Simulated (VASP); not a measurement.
MgH20Cl2O10, 33 atoms in the cell. The cell holds a disordered packing, 33 atoms: a = 7.752 Å, b = 7.752 Å, c = 7.752 Å, α = 90.00°, β = 90.00°, γ = 90.00°. 

| Item | Value |
| --- | --- |
| Program | VASP 6.6.1 |
| Task | single point |
| Functional | PBEsol |
| Potentials or basis | VASP PAW PBE potentials, release 64 (O, H, Mg, Cl) |
| Cutoff | 520 eV |
| k mesh | 1 × 1 × 1 |
| Occupations | fermi-dirac, width 0.05 eV |
| Spin | no spin polarisation |
| Dipole correction | no |
| Further INCAR settings | LREAL = Auto; ALGO = Normal; EDIFF = 1e-06; NBANDS = 70 |

Potentials or basis: VASP PAW PBE potentials, release 64 (O, H, Mg, Cl).

Run with:

```bash
$ cat potpaw_PBE.64/O/POTCAR potpaw_PBE.64/H/POTCAR potpaw_PBE.64/Mg/POTCAR potpaw_PBE.64/Cl/POTCAR > POTCAR
$ mpirun -np 1 vasp_gam > vasp.out
```

Hardware: 1 thread of Intel Xeon 8481C (shared host).

**Question.** Estimate the wall time of this run.

**Answer.** Run time: 83 s on 1 thread of Intel Xeon 8481C, on a shared host, peak memory 0.46 GiB. Counts: scf iterations 18, k points 1.
